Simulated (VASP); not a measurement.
# CuGe4 in VASP: further runs

The runs below take CuGe4 through single point, with PBE.

All numbers are computed with VASP 6.6.1; they aren't measurements. Logs are shortened: lines on timing, memory, paths and dates and some standing lists are left out, and cuts for length are marked.

## 1. The cell of the first run

The cell holds a slab with vacuum, 5 atoms: a = 4.074 Å, b = 4.074 Å, c = 19.856 Å, α = 90.00°, β = 90.00°, γ = 90.00°.

## 2. Single point, PBE

Contents of INCAR:

```
ALGO = Normal ; DIPOL = 0.5 0.5 0.356
EDIFF = 1E-6 ; ENCUT = 520
GGA = PE ; IDIPOL = 3
ISIF = 2 ; ISMEAR = 0
LASPH = T ; LCHARG = T
LDIPOL = T ; LELF = T
LREAL = F ; LVACPOTAV = T
LVHAR = T ; LWAVE = F
NBANDS = 42 ; NELM = 60
PREC = Accurate ; SIGMA = 0.1
```

Contents of KPOINTS:

```
k-points
0
Gamma
  7 7 1
```

Contents of POSCAR:

```
CuGe4
1.0
    4.0740542205      0.0000000000      0.0000000000
    0.0000000000      4.0740542205      0.0000000000
    0.0000000000      0.0000000000     19.8557568590
Ge Cu
4 1
Direct
    0.0000000000      0.5000000000      0.2014529100
    0.0000000000      0.0000000000      0.2739958855
    0.5000000000      0.0000000000      0.3493666156
    0.5000000000      0.5000000000      0.4208228837
    0.5000000000      0.5000000000      0.5344532278
```

Potentials or basis: VASP PAW PBE potentials, release 64 (Ge_d, Cu).

Started as:

```sh
$ cat potpaw_PBE.64/Ge_d/POTCAR potpaw_PBE.64/Cu/POTCAR > POTCAR
$ mpirun -np 1 vasp_std > vasp.out
```

OUTCAR:

```text
EDIFF = 1E-6
   ENCUT = 520
   GGA = PE
   ISIF = 2
   ISMEAR = 0
   LASPH = T
   LREAL = F
   NELM = 60
   PREC = Accurate

 ion  position               nearest neighbor table
   1  0.000  0.500  0.201-   2 2.49   2 2.49
   2  0.000  0.000  0.274-   1 2.49   1 2.49   3 2.53   3 2.53
   3  0.500  0.000  0.349-   4 2.48   4 2.48   2 2.53   2 2.53
   4  0.500  0.500  0.421-   5 2.26   3 2.48   3 2.48
   5  0.500  0.500  0.534-   4 2.26

  LATTYP: Found a simple tetragonal cell.
 ALAT       =     4.0740542205
 C/A-ratio  =     4.8737095248

  Lattice vectors:

 A1 = (   4.0740542205,   0.0000000000,   0.0000000000)
 A2 = (   0.0000000000,   4.0740542205,   0.0000000000)
 A3 = (   0.0000000000,   0.0000000000,  19.8557568590)

Analysis of symmetry for initial positions (statically):
=====================================================================
 Subroutine PRICEL returns:
 Original cell was already a primitive cell.

 Routine SETGRP: Setting up the symmetry group for a
 simple tetragonal supercell.

 Subroutine GETGRP returns: Found  4 space group operations
 (whereof  4 operations were pure point group operations)
 out of a pool of 16 trial point group operations.

The static configuration has the point symmetry C_2v.

Analysis of symmetry for dynamics (positions and initial velocities):
=====================================================================
 Subroutine PRICEL returns:
 Original cell was already a primitive cell.

 Routine SETGRP: Setting up the symmetry group for a
 simple tetragonal supercell.

 Subroutine GETGRP returns: Found  4 space group operations
 (whereof  4 operations were pure point group operations)
 out of a pool of 16 trial point group operations.

The dynamic configuration has the point symmetry C_2v.

 Subroutine INISYM returns: Found  4 space group operations
 (whereof  4 operations are pure point group operations),
 and found     1 'primitive' translations

----------------------------------------------------------------------------------------

                                     Primitive cell

  volume of cell :     329.5642

  direct lattice vectors                    reciprocal lattice vectors
[... 85 lines left out ...]
   LREAL  =      F    real-space projection
   EDIFFG = 0.1E-04   stopping-criterion for IOM
   NSW    =      0    number of steps for IOM
   IBRION =     -1    ionic relax: 0-MD 1-quasi-New 2-CG
   NFREE  =      0    steps in history (QN), initial steepest desc. (CG)
   ISIF   =      2    stress and relaxation
   ISYM   =      2    0-nonsym 1-usesym 2-fastsym
   POTIM  = 0.5000    time-step for ionic-motion
   TEBEG  =    0.0;   TEEND  =   0.0 temperature during run
   PSTRESS=    0.0 pullay stress
   NELECT =      67.0000    total number of electrons
   NUPDOWN=      -1.0000    fix difference up-down
   EMIN   =  10.00;   EMAX   =-10.00  energy-range for DOS
   EFERMI =   0.00;   METHOD = LEGACY
   ISMEAR =     0;   SIGMA  =   0.10  broadening in eV -4-tet -1-fermi 0-gaus
   EFERMI_NEDOS =   21; number of points for ismear=-14 and -15
   IALGO  =     38    algorithm
   IMIX   =      4    mixing-type and parameters
     AMIX     =   0.40;   BMIX     =  1.00
     AMIX_MAG =   1.60;   BMIX_MAG =  1.00
  volume/ion in A,a.u.               =      65.91       444.80
  Fermi-wavevector in a.u.,A,eV,Ry     =   0.962616  1.819080 12.607561  0.926630
  Thomas-Fermi vector in A             =   2.092090
   LORBIT       =      0    0 simple, 1 ext, 2 COOP (PROOUT), +10 PAW based schemes
   GGA     = PE    functional components
   LHFCALC =     F    Hartree Fock is set to
   AEXX    =    0.0000 exact exchange contribution
   IVDW    =     0    specifies the selected vdW correction
   LEPSILON=     F    determine dielectric tensor
   LRPA    =     F    only Hartree local field effects (RPA)
 non-spin polarized calculation
 Gauss-broadening in eV      SIGMA  =   0.10
  energy-cutoff  :      520.00
  volume of cell :      329.56
 maximum number of plane-waves:      8917
   NGX = 15   NGY = 15   NGZ = 73

 dipolmoment           0.000000      0.000000      0.099379 electrons x Angstroem

 number of electron      66.9999922 magnetization

 dipolmoment           0.000000      0.000000     -0.144979 electrons x Angstroem

 Free energy of the ion-electron system (eV)
  ---------------------------------------------------
  ext. energy  EPLUGINS =         0.00000000
  ---------------------------------------------------
  free energy    TOTEN  =       -17.80744281 eV

  energy without entropy =      -17.80325049  energy(sigma->0) =      -17.80534665

 E-fermi :  -1.3017     XC(G=0):  -4.4471

 val. band max:       -1.4538908586   @ k =   0.4286   0.2857   0.0000
 cond. band min:      -1.2153394230   @ k =   0.2857   0.2857   0.0000
 fundamental gap:      0.2385514355
 Fermi energy:        -1.3016620833

 k-point     1 :       0.0000    0.0000    0.0000
  band No.  band energies     occupation
      1     -25.9663      2.00000
      2     -25.9078      2.00000
      3     -25.9074      2.00000
      4     -25.9071      2.00000
      5     -25.8497      2.00000
      6     -25.7530      2.00000
[... 709 lines left out ...]
     41       3.2008      0.00000
     42       3.7738      0.00000

------------------------ aborting loop because EDIFF is reached ----------------------------------------

  FORCE on cell =-STRESS in cart. coord.  units (eV):
  Direction    XX          YY          ZZ          XY          YZ          ZX
  --------------------------------------------------------------------------------------
  -------------------------------------------------------------------------------------
  Total       -3.1931867     -0.2243909     -0.2528649      0.0000000      0.0000000      0.0000000
  in kB      -15.5236857     -1.0908769     -1.2293036      0.0000000      0.0000000      0.0000000
  external PRESSURE =      -5.9479554 kB  Pullay stress =       0.0000000 kB

 VOLUME and BASIS-vectors are now :
 -----------------------------------------------------------------------------
  energy-cutoff  :      520.00
  volume of cell :      329.56
      direct lattice vectors                 reciprocal lattice vectors
     4.074054220  0.000000000  0.000000000     0.245455742  0.000000000  0.000000000
     0.000000000  4.074054220  0.000000000     0.000000000  0.245455742  0.000000000
     0.000000000  0.000000000 19.855756859     0.000000000  0.000000000  0.050363228

 POSITION                                       TOTAL-FORCE (eV/Angst)
 -----------------------------------------------------------------------------------
      0.00000      2.03703      4.00000         0.000000      0.000000     -0.105883
      0.00000      0.00000      5.44040         0.000000      0.000000      0.137868
      2.03703      0.00000      6.93694         0.000000      0.000000      0.224853
      2.03703      2.03703      8.35576         0.000000      0.000000     -0.271695
      2.03703      2.03703     10.61197         0.000000      0.000000      0.014857
 -----------------------------------------------------------------------------------
    total drift:                                0.000000      0.000000      0.001325

  FREE ENERGIE OF THE ION-ELECTRON SYSTEM (eV)
  ---------------------------------------------------
  free  energy   TOTEN  =       -17.8074428094 eV

  energy  without entropy=      -17.8032504884  energy(sigma->0) =      -17.80534665

 vacuum level on the upper side and lower side of the slab         2.033         3.613
```

OSZICAR:

```text
N       E                     dE             d eps       ncg     rms          rms(c)
DAV:   1     0.592359520406E+03    0.59236E+03   -0.33362E+04  1626   0.254E+03
DAV:   2     0.836928617341E+02   -0.50867E+03   -0.49647E+03  1416   0.672E+02
DAV:   3    -0.128878845109E+02   -0.96581E+02   -0.95014E+02  1862   0.206E+02
DAV:   4    -0.189563241985E+02   -0.60684E+01   -0.60176E+01  1522   0.597E+01
[... 16 lines left out ...]
DAV:  21    -0.178074153406E+02   -0.34195E-04   -0.18643E-06  1032   0.217E-02    0.128E-03
DAV:  22    -0.178074315446E+02   -0.16204E-04   -0.76186E-07  1030   0.152E-02    0.869E-04
DAV:  23    -0.178074400438E+02   -0.84992E-05   -0.48404E-07   938   0.698E-03    0.695E-04
DAV:  24    -0.178074423586E+02   -0.23147E-05   -0.32827E-07   964   0.874E-03    0.432E-04
DAV:  25    -0.178074428094E+02   -0.45086E-06   -0.90624E-08   926   0.577E-03
   1 F= -.17807443E+02 E0= -.17805347E+02  d E =-.419232E-02
```

Run time: 7.9 min. Hardware: 1 thread of AMD EPYC 7R43 (Zen 3), shared host; peak memory 0.41 GiB.

Results:

* Free energy: -17.8074 eV
* Largest force: 0.272 eV/Å
* Band gap on the k mesh: zero (an odd number of electrons rules out a gap without spin polarisation)

Forces in eV/Å, atoms in the order of the input:
```
Ge   0.000  0.000 -0.106
Ge   0.000  0.000  0.138
Ge   0.000  0.000  0.225
Ge   0.000  0.000 -0.272
Cu   0.000  0.000  0.015
```

Levels at points of the mesh, in eV from the Fermi level:
```tsv
k point	band 31	band 32	band 33	band 34	band 35	band 36
(0.00, 0.00, 0.00)	-1.59	-1.38	-0.46	0.68	1.12	1.69
```

Caveat: an odd number of electrons without spin polarisation forces a metal; a magnetic or distorted state may lie lower.

(Continued in part 2 of 3.)

The gap in the log of VASP goes by the Fermi energy; the results here count the filled bands.